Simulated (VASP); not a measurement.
# Mn: elastic constants with PBEsol

The system is Mn.

```
Mn
1.0
     2.48365    0.00000    0.00000
    -1.24182    2.15090    0.00000
     0.00000    0.00000    4.02620
Mn
2
Direct
  0.33333 0.66667 0.25000
  0.66667 0.33333 0.75000
```

```
Program                   : VASP 6.6.1
Task                      : elastic constants
Functional                : PBEsol
Potentials or basis       : VASP PAW PBE potentials, release 64 (Mn_pv)
Cutoff                    : 500 eV
k mesh                    : 9 × 9 × 5
Occupations               : fermi-dirac, width 0.05 eV
Spin                      : collinear spin, ferromagnetic start
Starting moments          : [4.0, 4.0] μB
Dipole correction         : no
Ions in elastic constants : relaxed
Further INCAR settings    : ALGO = Normal; EDIFF = 1e-08; NBANDS = 24; IBRION = 6; POTIM = 0.015; NSW = 1; ISIF = 3
```

```
Net moment                                            : 0.00 μB per cell
Valence electrons inside the program's atomic spheres : Mn 11.99
Voigt bulk modulus                                    : 261 GPa
Highest phonon frequency at Γ                         : 149 cm⁻¹
```

Phonon frequencies in cm⁻¹ (negative: imaginary):
| q point | frequencies |
| --- | --- |
| (0.000, 0.000, 0.000) | 0 0 0 142 142 149 |

Elastic tensor in Voigt notation (GPa, in the Cartesian axes of the cell as first typed):
```
463 200 122   0   0   0
200 463 122   0   0   0
122 122 534   0   0   0
  0   0   0 124   0   0
  0   0   0   0 124   0
  0   0   0   0   0 131
```

Clamped-ion elastic tensor (GPa):
```
468 195 122   0   0   0
195 468 122   0   0   0
122 122 534   0   0   0
  0   0   0 124   0   0
  0   0   0   0 124   0
  0   0   0   0   0 136
```

Run time: 11 min on 1 thread of Intel Xeon 6975P-C, on a shared host, peak memory 0.3 GiB.

On the elastic constants: the pressures along x, y and z are −11.0, −11.0 and −13.0 GPa, from the first "in kB" line of OUTCAR. With IBRION = 6, VASP's tables follow a convention in which the nine constants of the upper-left block (C11, C12, …, C33) lack the cell's pressure, while stability, moduli and sound speeds follow from the slopes of stress against strain, which include it. So each of those nine had the mean of the pressures along its two axes added, and the others, such as C44, are unchanged. For a stress that isn't hydrostatic this is approximate, and the constants may still be off by about 1.9 GPa. That makes C11 463 GPa in place of 474, and the Voigt bulk modulus 261 GPa in place of 273.

Caveat: the cell is under stress, which shifts elastic constants; the starting moments collapsed, and a magnetic state may lie lower; the PAW data sets were made with another functional, which shifts forces and pressure a little.
